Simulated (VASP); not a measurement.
# HfN (Fm-3m) in VASP: vibrations by perturbation theory with LDA

Aim: the vibrations by perturbation theory of HfN with LDA.

All numbers are computed with VASP 6.6.1; they aren't measurements. Logs are shortened: lines on timing, memory, paths and dates and some standing lists are left out, and cuts for length are marked.

## (1) The cell of the first run

It takes space group Fm-3m (No. 225, cubic). The conventional cell has a = 4.468 Å, b = 4.468 Å, c = 4.468 Å, α = 90.00°, β = 90.00°, γ = 90.00°. Within 3.0 Å of Hf (site symmetry m-3m) lie 6 N at 2.23 Å. N (site symmetry m-3m) has 6 Hf at 2.23 Å within 3.0 Å.

## (2) Vibrations by perturbation theory, LDA

The input, INCAR:

```
PREC = Accurate
ENCUT = 520
EDIFF = 1E-8
ISMEAR = 0
SIGMA = 0.15
LREAL = F
LASPH = T
NELM = 100
ALGO = Normal
ISIF = 2
LWAVE = F
LCHARG = T
GGA = CA
NBANDS = 23
IBRION = 8
NSW = 1
KPAR = 2
```

The input, KPOINTS:

```
Automatic mesh
0
Gamma
  14 14 10
```

The input, POSCAR:

```
HfN
1.0
    0.0000000000     -2.2339756809     -2.2339756809
    0.0000000000      2.2339756809     -2.2339756809
    4.4679513618      0.0000000000      0.0000000000
Hf N
2 2
Direct
    0.5000000000      0.5000000000      0.5000000000
    0.0000000000      0.0000000000      0.0000000000
    0.5000000000      0.5000000000      0.0000000000
    0.0000000000      0.0000000000      0.5000000000
```

Potentials or basis: VASP PAW LDA potentials, release 64 (Hf_pv, N).

Command:

```console
> cat potpaw_LDA.64/Hf_pv/POTCAR potpaw_LDA.64/N/POTCAR > POTCAR
> mpirun -np 2 vasp_std > vasp.out
```

OUTCAR:

```text
PREC = Accurate
   ENCUT = 520
   EDIFF = 1E-8
   ISMEAR = 0
   LREAL = F
   LASPH = T
   NELM = 100
   ISIF = 2
   GGA = CA
   IBRION = 8
   NSW = 1

 ion  position               nearest neighbor table
   1  0.500  0.500  0.500-   3 2.23   4 2.23   3 2.23   4 2.23   4 2.23   4 2.23   2 3.16   2 3.16
                             2 3.16   2 3.16   2 3.16   2 3.16   2 3.16   2 3.16
   2  0.000  0.000  0.000-   3 2.23   4 2.23   4 2.23   3 2.23   3 2.23   3 2.23   1 3.16   1 3.16
                             1 3.16   1 3.16   1 3.16   1 3.16   1 3.16   1 3.16
   3  0.500  0.500  0.000-   1 2.23   2 2.23   1 2.23   2 2.23   2 2.23   2 2.23
   4  0.000  0.000  0.500-   1 2.23   2 2.23   2 2.23   1 2.23   1 2.23   1 2.23

  LATTYP: Found a simple tetragonal cell.
 ALAT       =     3.1593187059
 C/A-ratio  =     1.4142135624

  Lattice vectors:

 A1 = (   0.0000000000,  -2.2339756809,  -2.2339756809)
 A2 = (   0.0000000000,   2.2339756809,  -2.2339756809)
 A3 = (   4.4679513618,   0.0000000000,   0.0000000000)

Analysis of symmetry for initial positions (statically):
=====================================================================
 Subroutine PRICEL returns following result:

  LATTYP: Found a face centered cubic cell.
 ALAT       =     4.4679513618

  Lattice vectors:

 A1 = (  -2.2339756809,   0.0000000000,   2.2339756809)
 A2 = (  -2.2339756809,  -2.2339756809,   0.0000000000)
 A3 = (   0.0000000000,  -2.2339756809,   2.2339756809)

   2 primitive cells build up your supercell.

 Routine SETGRP: Setting up the symmetry group for a
 simple tetragonal supercell.

 Subroutine GETGRP returns: Found 16 space group operations
 (whereof 16 operations were pure point group operations)
 out of a pool of 16 trial point group operations.

The static configuration has the point symmetry D_4h.

Analysis of symmetry for dynamics (positions and initial velocities):
[... 836 lines left out ...]

  energy  without entropy=      -47.7287600024  energy(sigma->0) =      -47.73601635

[... ionic steps 2 to 9 ...]

--------------------------------------- Ionic step       10  -------------------------------------------

------------------------ aborting loop because EDIFF is reached ----------------------------------------

--------------------------------------- Ionic step       11  -------------------------------------------

 Free energy of the ion-electron system (eV)
  ---------------------------------------------------
  ---------------------------------------------------
  free energy    TOTEN  =        -0.23249541 eV

  energy without entropy =       -0.23249541

------------------------ aborting loop because EDIFF is reached ----------------------------------------

 INTERNAL STRAIN TENSOR  FOR ION    3  DIRECTION 2   (eV/Angst):
 -----------------------------------------------------------------------------
    -0.00426  0.00000  0.00000
     0.00000  0.05086  0.00000
     0.00000  0.00000 -0.05229

 INTERNAL STRAIN TENSOR FOR ION    4 for displacements in x,y,z  (eV/Angst):
          X           Y           Z          XY          YZ          ZX
  --------------------------------------------------------------------------------
  x     0.00000     0.00000     0.00000     0.00000     0.00000     0.00000
  y     0.00000     0.00000     0.00000     0.00000     0.00000     0.00000
  z     0.00000     0.00000     0.00000     0.00000     0.00000     0.00000

 SECOND DERIVATIVES (NOT SYMMETRIZED)
 ------------------------------------
               1X          1Y          1Z          2X          2Y          2Z          3X          3Y          3Z          4X          4Y          4Z
  1X   -17.923542   -0.000000   -0.000000    5.312828    0.000000    0.000000    8.891148    0.000000    0.000000    3.719567   -0.000000   -0.000000
  1Y     0.000000  -15.829627    0.000000    0.000000    2.854274    0.000000    0.000000    3.095271    0.000000    0.000000    9.880082    0.000000
  1Z     0.000000    0.000000  -15.829627    0.000000    0.000000    2.854274    0.000000    0.000000    3.095271    0.000000    0.000000    9.880082
  2X     5.312828    0.000000    0.000000  -17.923542   -0.000000   -0.000000    3.719567   -0.000000   -0.000000    8.891148    0.000000    0.000000
  2Y     0.000000    2.854274    0.000000    0.000000  -15.829627    0.000000    0.000000    9.880082    0.000000    0.000000    3.095271    0.000000
  2Z     0.000000    0.000000    2.854274    0.000000    0.000000  -15.829627    0.000000    0.000000    9.880082    0.000000    0.000000    3.095271
  3X     8.893472    0.000000    0.000000    3.726984   -0.000000   -0.000000  -12.588186    0.000000    0.000000   -0.032270    0.000000    0.000000
  3Y     0.000000    3.095694    0.000000    0.000000    9.891099    0.000000    0.000000  -13.324244    0.000000    0.000000    0.337451    0.000000
  3Z     0.000000    0.000000    3.095694    0.000000    0.000000    9.891099    0.000000    0.000000  -13.324244    0.000000    0.000000    0.337451
  4X     3.726984   -0.000000   -0.000000    8.893472    0.000000    0.000000   -0.032270    0.000000    0.000000  -12.588186    0.000000    0.000000
  4Y     0.000000    9.891099    0.000000    0.000000    3.095694    0.000000    0.000000    0.337451    0.000000    0.000000  -13.324244    0.000000
  4Z     0.000000    0.000000    9.891099    0.000000    0.000000    3.095694    0.000000    0.000000    0.337451    0.000000    0.000000  -13.324244

 Eigenvectors and eigenvalues of the dynamical matrix
 ----------------------------------------------------

   1 f  =   15.635311 THz    98.239555 2PiTHz  521.537827 cm-1    64.662420 meV
             X         Y         Z           dx          dy          dz
      2.233976  0.000000 -2.233976     0.000000    0.189391    0.021663
      0.000000  0.000000  0.000000     0.000000    0.189391    0.021663
      0.000000  0.000000 -2.233976     0.000000   -0.676516   -0.077381
      2.233976  0.000000  0.000000    -0.000000   -0.676516   -0.077381
[... 71 lines left out ...]
  12 f/i=    0.001789 THz     0.011238 2PiTHz    0.059660 cm-1     0.007397 meV
             X         Y         Z           dx          dy          dz
      2.233976  0.000000 -2.233976    -0.000000    0.680334    0.028408
      0.000000  0.000000  0.000000    -0.000000    0.680334    0.028408
      0.000000  0.000000 -2.233976    -0.000000    0.190460    0.007953
      2.233976  0.000000  0.000000    -0.000000    0.190460    0.007953

--------------------------------------------------------------------------------------------------------

 ELASTIC MODULI CONTR FROM IONIC RELAXATION (kBar)
 Direction    XX          YY          ZZ          XY          YZ          ZX
 --------------------------------------------------------------------------------
 XX           0.0000      0.0000      0.0000      0.0000      0.0000      0.0000
 YY           0.0000      0.0000      0.0000      0.0000      0.0000      0.0000
 ZZ           0.0000      0.0000      0.0000      0.0000      0.0000      0.0000
 XY           0.0000      0.0000      0.0000      0.0000      0.0000      0.0000
 YZ           0.0000      0.0000      0.0000      0.0000      0.0000      0.0000
 ZX           0.0000      0.0000      0.0000      0.0000      0.0000      0.0000
 --------------------------------------------------------------------------------
```

OSZICAR:

```text
N       E                     dE             d eps       ncg     rms          rms(c)
DAV:   1     0.115556016128E+03    0.11556E+03   -0.16443E+04  9944   0.130E+03
DAV:   2    -0.474969023324E+02   -0.16305E+03   -0.15478E+03 12926   0.312E+02
DAV:   3    -0.536676832632E+02   -0.61708E+01   -0.61168E+01 12920   0.481E+01
DAV:   4    -0.537156900526E+02   -0.48007E-01   -0.47921E-01 11569   0.458E+00
[... 83 lines left out ...]
RMM:  11    -0.232495403996E+00   -0.38962E-07   -0.80491E-08 30032   0.327E-05    0.659E-05
RMM:  12    -0.232495421326E+00   -0.17331E-07   -0.19100E-08 28079   0.262E-05    0.145E-05
RMM:  13    -0.232495410526E+00    0.10800E-07   -0.21718E-08 24951   0.244E-05    0.549E-06
RMM:  14    -0.232495410235E+00    0.29081E-09   -0.15884E-08 18306   0.237E-05    0.117E-06
 Linear response finished
```

stdout:

```text
POSCAR found type information on POSCAR HfN
 POSCAR found :  2 types and       4 ions
 scaLAPACK will be used
 LDA part: xc-table for (Slater(with rela. corr.)+CA(PZ))
 , standard interpolation
 POSCAR, INCAR and KPOINTS ok, starting setup
 FFT: planning ... GRIDC
 FFT: planning ... GRID_SOFT
 FFT: planning ... GRID
 WAVECAR not read
 entering main loop
 Linear response reoptimize wavefunctions to high precision
 Linear response DOF=           4
 Linear response progress:
 first order change of Fermi-energy  -0.71862E-04
 force on displaced ion       1 direction 1 : -17.924   0.000   0.000
 Linear response progress:
 first order change of Fermi-energy   0.85134E-04
 force on displaced ion       1 direction 2 :   0.000 -15.830   0.000
 Linear response progress:
 first order change of Fermi-energy   0.33158E-04
 force on displaced ion       3 direction 1 : -12.588  -0.000  -0.000
 Linear response progress:
 first order change of Fermi-energy   0.56536E-05
 force on displaced ion       3 direction 2 :   0.000 -13.324   0.000
 Linear response finished
```

Run time: 6.3 min. Hardware: 2 MPI ranks of AMD EPYC 9R45 (Zen 5), shared host; peak memory 0.69 GiB.

Results:

| Item | Value |
| --- | --- |
| Highest phonon frequency at Γ | 522 cm⁻¹ |

Phonon frequencies in cm⁻¹ (negative: imaginary):
```csv
q point,frequencies
"(0.000, 0.000, 0.000)",0 0 0 151 151 178 498 514 521 521 522 522
```

Caveat: the cell stands under pressure or tension, which shifts response properties; spin-orbit coupling is left out, which moves the levels of the heavy elements.
